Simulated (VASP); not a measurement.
# Be (I4_1/amd) in VASP: relaxation of cell and atoms with LDA

Aim: the relaxation of cell and atoms of Be with LDA.

Everything below comes from runs of VASP 6.6.1. Logs are shortened: lines on timing, memory, paths and dates and some standing lists are left out, and cuts for length are marked.

### Step 1. The cell of the first run

The structure is tetragonal, space group I4_1/amd (No. 141). The conventional cell has a = 3.966 Å, b = 3.966 Å, c = 2.166 Å, α = 90.00°, β = 90.00°, γ = 90.00°. Within 2.7 Å of Be (site symmetry -4m2) lie 10 Be at 2.06 to 2.56 Å.

### Step 2. Relaxation of cell and atoms, LDA

INCAR

```
SYSTEM = Be
PREC = Accurate
ENCUT = 600
EDIFF = 1E-7
ISMEAR = -1
SIGMA = 0.1
LREAL = .FALSE.
LASPH = .TRUE.
NELM = 60
ALGO = Normal
ISIF = 3
LWAVE = .FALSE.
LCHARG = .FALSE.
IBRION = 2
NSW = 80
EDIFFG = -0.01
ISYM = 0
```

KPOINTS

```
Automatic mesh
0
G
  16 16 11
  0 0 0
```

POSCAR

```
Be
1.0
   -1.9832467563      1.9832467563      1.0828527289
    1.9832467563     -1.9832467563      1.0828527289
    1.9832467563      1.9832467563     -1.0828527289
Be
2
Direct
    0.0000000000      0.0000000000      0.0000000000
    0.7500000000      0.2500000000      0.5000000000
```

Potentials or basis: VASP PAW LDA potentials, release 64 (Be).

The run is started by

```bash
> cat potpaw_LDA.64/Be/POTCAR > POTCAR
> mpirun -np 1 vasp_std > vasp.out
```

OUTCAR:

```text
SYSTEM = Be
   PREC = Accurate
   ENCUT = 600
   EDIFF = 1E-7
   ISMEAR = -1
   LREAL = .FALSE.
   LASPH = .TRUE.
   NELM = 60
   ISIF = 3
   IBRION = 2
   NSW = 80
   EDIFFG = -0.01
   ISYM = 0

 ion  position               nearest neighbor table
   1  0.000  0.000  0.000-   2 2.06   2 2.06   2 2.06   2 2.06
   2  0.750  0.250  0.500-   1 2.06   1 2.06   1 2.06   1 2.06

IMPORTANT INFORMATION: All symmetrisations will be switched off!
NOSYMM: (Re-)initialisation of all symmetry stuff for point group C_1.

----------------------------------------------------------------------------------------

                                     Primitive cell

  volume of cell :      17.0366

  direct lattice vectors                    reciprocal lattice vectors
    -1.983246756  1.983246756  1.082852729     0.000000000  0.252111846  0.461743307
     1.983246756 -1.983246756  1.082852729     0.252111846  0.000000000  0.461743307
     1.983246756  1.983246756 -1.082852729     0.252111846  0.252111846  0.000000000

  length of vectors
     3.006510506  3.006510506  3.006510506     0.526086746  0.526086746  0.356539991

  position of ions in fractional coordinates (direct lattice)
     0.000000000  0.000000000  0.000000000
     0.750000000  0.250000000  0.500000000

  ion indices of the primitive-cell ions
   primitive index   ion index
                 1           1
                 2           2

----------------------------------------------------------------------------------------

 KPOINTS: Automatic mesh

Automatic generation of k-mesh.
 Grid dimensions read from file:
 generate k-points for:   16   16   11

 Generating k-lattice:

  Cartesian coordinates                     Fractional coordinates (reciprocal lattice)
     0.000000000  0.015756990  0.028858957     0.062500000  0.000000000 -0.000000000
     0.015756990  0.000000000  0.028858957     0.000000000  0.062500000 -0.000000000
     0.022919259  0.022919259  0.000000000     0.000000000  0.000000000  0.090909091

  Length of vectors
     0.032880422  0.032880422  0.032412726

  Shift w.r.t. Gamma in fractional coordinates (k-lattice)
     0.000000000  0.000000000  0.000000000

 -----------------------------------------------------------------------------
|                                                                             |
|           W    W    AA    RRRRR   N    N  II  N    N   GGGG   !!!           |
|           W    W   A  A   R    R  NN   N  II  NN   N  G    G  !!!           |
|           W    W  A    A  R    R  N N  N  II  N N  N  G       !!!           |
|           W WW W  AAAAAA  RRRRR   N  N N  II  N  N N  G  GGG   !            |
|           WW  WW  A    A  R   R   N   NN  II  N   NN  G    G                |
|           W    W  A    A  R    R  N    N  II  N    N   GGGG   !!!           |
|                                                                             |
|     Your reciprocal lattice and k-lattice belong to different lattice       |
|     classes:                                                                |
|                                                                             |
|        The reciprocal lattice is body-centered tetragonal,                  |
|        whereas your k-lattice is base-centered monoclinic.                  |
|                                                                             |
|     Results are often still useful ...                                      |
|                                                                             |
 -----------------------------------------------------------------------------

 WARNING: IBZKPT: internal override: KBLOWUP is changed to .FALSE.
      ... skipping the blow-up phase ...

 Subroutine IBZKPT returns following result:
 ===========================================

 Found   1410 irreducible k-points:

 Following reciprocal coordinates:
            Coordinates               Weight
  0.000000  0.000000  0.000000      1.000000
  0.062500 -0.000000  0.000000      2.000000
  0.125000 -0.000000  0.000000      2.000000
  0.187500 -0.000000  0.000000      2.000000
  0.250000 -0.000000  0.000000      2.000000
  0.312500  0.000000  0.000000      2.000000
[... 16 lines left out ...]
 -0.187500  0.062500  0.000000      2.000000
 -0.125000  0.062500 -0.000000      2.000000
 [... further k-points ...]
   k-points           NKPTS =   1410   k-points in BZ     NKDIM =   1410   number of bands    NBANDS=      6
   number of dos      NEDOS =    301   number of ions     NIONS =      2
   total plane-waves  NPLWV =  13824
   dimension x,y,z NGX =    24 NGY =   24 NGZ =   24
   dimension x,y,z NGXF=    48 NGYF=   48 NGZF=   48
   ions per type =               2
   NGX,Y,Z   is equivalent  to a cutoff of  13.27, 13.27, 13.27 a.u.
   NGXF,Y,Z  is equivalent  to a cutoff of  26.54, 26.54, 26.54 a.u.
 SYSTEM =  Be
   PREC   = accura    normal or accurate (medium, high low for compatibility)
   ISTART =      0    job   : 0-new  1-cont  2-samecut
   ICHARG =      2    charge: 1-file 2-atom 10-const
   ISPIN  =      1    spin polarized calculation?
   LNONCOLLINEAR =      F non collinear calculations
   LSORBIT =      F    spin-orbit coupling
   LASPH  =      T    aspherical Exc in radial PAW
   ENCUT  =  600.0 eV  44.10 Ry    6.64 a.u.   6.00  6.00  6.00*2*pi/ulx,y,z
   NELM   =     60;   NELMIN=  2; NELMDL= -5     # of ELM steps
   EDIFF  = 0.1E-06   stopping-criterion for ELM
   LREAL  =      F    real-space projection
   EDIFFG = -.1E-01   stopping-criterion for IOM
   NSW    =     80    number of steps for IOM
   IBRION =      2    ionic relax: 0-MD 1-quasi-New 2-CG
   NFREE  =      1    steps in history (QN), initial steepest desc. (CG)
   ISIF   =      3    stress and relaxation
   ISYM   =      0    0-nonsym 1-usesym 2-fastsym
   POTIM  = 0.5000    time-step for ionic-motion
   TEBEG  =    0.0;   TEEND  =   0.0 temperature during run
   PSTRESS=    0.0 pullay stress
   NELECT =       4.0000    total number of electrons
   NUPDOWN=      -1.0000    fix difference up-down
   EMIN   =  10.00;   EMAX   =-10.00  energy-range for DOS
   EFERMI =   0.00;   METHOD = LEGACY
   ISMEAR =    -1;   SIGMA  =   0.10  broadening in eV -4-tet -1-fermi 0-gaus
   EFERMI_NEDOS =   21; number of points for ismear=-14 and -15
   IALGO  =     38    algorithm
   IMIX   =      4    mixing-type and parameters
     AMIX     =   0.40;   BMIX     =  1.00
     AMIX_MAG =   1.60;   BMIX_MAG =  1.00
  volume/ion in A,a.u.               =       8.52        57.48
  Fermi-wavevector in a.u.,A,eV,Ry     =   1.009952  1.908532 13.877971  1.020002
  Thomas-Fermi vector in A             =   2.142911
   LORBIT       =      0    0 simple, 1 ext, 2 COOP (PROOUT), +10 PAW based schemes
   GGA     = CA    functional components
   LHFCALC =     F    Hartree Fock is set to
   AEXX    =    0.0000 exact exchange contribution
   IVDW    =     0    specifies the selected vdW correction
   LEPSILON=     F    determine dielectric tensor
   LRPA    =     F    only Hartree local field effects (RPA)
 conjugate gradient relaxation of ions
 non-spin polarized calculation
  energy-cutoff  :      600.00
  volume of cell :       17.04
 maximum number of plane-waves:       592
   NGX = 11   NGY = 11   NGZ = 11

--------------------------------------- Ionic step        1  -------------------------------------------

 number of electron       4.0000000 magnetization

 Free energy of the ion-electron system (eV)
  ---------------------------------------------------
  ext. energy  EPLUGINS =         0.00000000
  ---------------------------------------------------
  free energy    TOTEN  =        -6.82142358 eV

  energy without entropy =       -6.80174484  energy(sigma->0) =       -6.81158421

------------------------ aborting loop because EDIFF is reached ----------------------------------------

  FORCE on cell =-STRESS in cart. coord.  units (eV):
  Direction    XX          YY          ZZ          XY          YZ          ZX
  --------------------------------------------------------------------------------------
  -------------------------------------------------------------------------------------
  Total        1.1040134      1.1040135     -1.1031342      0.0516444     -0.0587383     -0.0587383
  in kB      103.8250231    103.8250276   -103.7423361      4.8568054     -5.5239380     -5.5239388
  external PRESSURE =      34.6359048 kB  Pullay stress =       0.0000000 kB
[... 89 lines left out ...]
  FREE ENERGIE OF THE ION-ELECTRON SYSTEM (eV)
  ---------------------------------------------------
  free  energy   TOTEN  =        -6.8971950522 eV

  energy  without entropy=       -6.8787987369  energy(sigma->0) =       -6.88799689

 E-fermi :   4.8227     XC(G=0):  -9.9003

 val. band max:        4.8211490155   @ k =   0.2500   0.2500   0.3636
 cond. band min:       4.8328728441   @ k =   0.5000   0.4375   0.3636
 fundamental gap:      0.0117238286
 Fermi energy:         4.8226608830

 k-point     1 :       0.0000    0.0000    0.0000
  band No.  band energies     occupation
      1      -4.9107      2.00000
      2       2.5016      2.00000
      3       7.7108      0.00000
      4      12.5463      0.00000
      5      16.3931      0.00000
      6      19.5111      0.00000

 k-point     2 :       0.0625   -0.0000    0.0000
  band No.  band energies     occupation
      1      -4.7619      2.00000
      2       2.3481      2.00000
      3       8.1088      0.00000
      4      12.4097      0.00000
      5      16.3499      0.00000
      6      19.1841      0.00000
[... 190 lines left out ...]
 k-point    24 :      -0.1250    0.0625   -0.0000
  band No.  band energies     occupation
      1      -4.6131      2.00000
      2       2.5197      2.00000
      3       8.0799      0.00000
      4      11.1626      0.00000
      5      16.9933      0.00000
      6      18.4976      0.00000

 [... further k-points ...]

[... ionic steps 4 to 39 ...]

--------------------------------------- Ionic step       40  -------------------------------------------

 number of electron       4.0000000 magnetization

------------------------ aborting loop because EDIFF is reached ----------------------------------------

  FORCE on cell =-STRESS in cart. coord.  units (eV):
  Direction    XX          YY          ZZ          XY          YZ          ZX
  --------------------------------------------------------------------------------------
  -------------------------------------------------------------------------------------
  Total       -0.0063722     -0.0063722     -0.0249001     -0.0134026      0.0023439      0.0023439
  in kB       -0.6731345     -0.6731353     -2.6303398     -1.4157913      0.2475946      0.2475953
  external PRESSURE =      -1.3255365 kB  Pullay stress =       0.0000000 kB
[... 57 lines left out ...]
  energy  without entropy=       -8.4213082844  energy(sigma->0) =       -8.42321825

--------------------------------------- Ionic step       42  -------------------------------------------

 number of electron       4.0000000 magnetization

 Free energy of the ion-electron system (eV)
  ---------------------------------------------------
  ext. energy  EPLUGINS =         0.00000000
  ---------------------------------------------------
  free energy    TOTEN  =        -8.42517337 eV

  energy without entropy =       -8.42134820  energy(sigma->0) =       -8.42326079

 E-fermi :   6.9690     XC(G=0): -10.7645

 val. band max:        6.9563367729   @ k =   0.3125  -0.4375   0.0909
 cond. band min:       7.0001673382   @ k =  -0.1875  -0.2500   0.3636
 fundamental gap:      0.0438305653
 Fermi energy:         6.9690426066

 k-point     1 :       0.0000    0.0000    0.0000
  band No.  band energies     occupation
      1      -4.3092      2.00000
      2       2.5339      2.00000
      3       8.5141      0.00000
      4      23.3921      0.00000
      5      23.3982      0.00000
      6      26.3073      0.00000

 k-point     2 :       0.0625   -0.0000    0.0000
  band No.  band energies     occupation
      1      -4.1634      2.00000
      2       2.4807      2.00000
      3       8.8225      0.00000
      4      22.5296      0.00000
      5      22.7431      0.00000
      6      26.3054      0.00000
[... 190 lines left out ...]
 k-point    24 :      -0.1250    0.0625   -0.0000
  band No.  band energies     occupation
      1      -3.9392      2.00000
      2       2.7738      2.00000
      3       8.8734      0.00000
      4      21.2991      0.00000
      5      21.4821      0.00000
      6      26.2949      0.00000

 [... further k-points ...]

------------------------ aborting loop because EDIFF is reached ----------------------------------------

  FORCE on cell =-STRESS in cart. coord.  units (eV):
  Direction    XX          YY          ZZ          XY          YZ          ZX
  --------------------------------------------------------------------------------------
  -------------------------------------------------------------------------------------
  Total        0.0111994      0.0111995      0.0024721      0.0089899     -0.0011643     -0.0011643
  in kB        1.1849821      1.1849835      0.2615645      0.9511960     -0.1231908     -0.1231919
  external PRESSURE =       0.8771767 kB  Pullay stress =       0.0000000 kB
[... 17 lines left out ...]
  FREE ENERGIE OF THE ION-ELECTRON SYSTEM (eV)
  ---------------------------------------------------
  free  energy   TOTEN  =        -8.4251733681 eV

  energy  without entropy=       -8.4213482032  energy(sigma->0) =       -8.42326079

 reached required accuracy - stopping structural energy minimisation
```

Run time: 25 min. Hardware: 1 thread of Intel Xeon Platinum 8124M at 3.00GHz (Skylake/Cascade Lake), shared host; peak memory 0.28 GiB.

What came out:

```yaml
Free_energy: -8.4252 eV
Relaxed_volume: 7.57 Å³/atom
Relaxed_cell: a = 2.231 Å, b = 2.231 Å, c = 4.160 Å, α = 105.54°, β = 105.54°, γ = 120.01°
Space_group_after_relaxing_to_0.1_Å: P6_3/mmc (No. 194)
Energy_gained_by_relaxing: 801.9 meV/atom
Ionic_steps: 42
Pressure_after_relaxing: 0.1 GPa
Largest_force_after_relaxing: 0.008 eV/Å
Band_gap_on_the_k_mesh: zero (bands 2 and 3 overlap by 1.59 eV)
```

Forces in eV/Å, atoms in the order of the input:
```
Be  -0.006  0.006  0.000
Be   0.006 -0.006  0.000
```

Stress tensor (GPa, compression positive):
```
 0.12  0.10 -0.01
 0.10  0.12 -0.01
-0.01 -0.01  0.03
```

Step by step:
| step | energy change (eV) | largest force (eV/Å) | pressure (GPa) | volume (Å³) |
| --- | --- | --- | --- | --- |
| 1 | 0.0000 | 0.0054 | 3.46 | 17.04 |
| 3 | -0.0758 | 0.0363 | 1.39 | 17.69 |
| 5 | -0.0777 | 0.0428 | 0.04 | 17.96 |
| 7 | -0.0800 | 0.0636 | -0.96 | 18.15 |
| 9 | -0.1285 | 0.2320 | -4.22 | 18.74 |
| 11 | -0.6078 | 0.4798 | -15.68 | 20.53 |
| 13 | -0.6575 | 0.3880 | -17.73 | 20.86 |
| 15 | -0.6519 | 0.4132 | -17.51 | 20.82 |
| 17 | -0.6525 | 0.4059 | -17.62 | 20.84 |
| 19 | -0.6533 | 0.3756 | -18.01 | 20.94 |
| 21 | -0.6539 | 0.3839 | -17.90 | 20.91 |
| 23 | -0.6590 | 0.3808 | -17.87 | 20.88 |
| 25 | -0.6795 | 0.3682 | -17.75 | 20.77 |
| 27 | -0.7611 | 0.3152 | -17.25 | 20.32 |
| 29 | -1.0766 | 0.0624 | -14.39 | 18.56 |
| 31 | -0.9710 | 0.0216 | 45.63 | 12.03 |
| 33 | -1.5197 | 0.2375 | 4.32 | 14.76 |
| 35 | -1.5864 | 0.0268 | 4.28 | 14.67 |
| 37 | -1.5990 | 0.0190 | 2.12 | 14.90 |
| 39 | -1.6035 | 0.0336 | -0.29 | 15.18 |
| 41 | -1.6037 | 0.0162 | 0.16 | 15.13 |
| 42 | -1.6037 | 0.0078 | 0.09 | 15.14 |

Final structure:
```yaml
crystal:
  lattice:
    - [-1.49830, 1.23476, 1.09988]
    - [1.23476, -1.49830, 1.09988]
    - [2.71168, 2.71168, -1.61118]
  atoms:
    - { symbol: Be, position: [0.95812, 0.04188, 0.00000] }
    - { symbol: Be, position: [0.79188, 0.20812, 0.50000] }
```

Caveat: a cell axis changed by over 15 % at a fixed basis, so the end point is rough.

The gap in the log of VASP goes by the Fermi energy; the results here count the filled bands.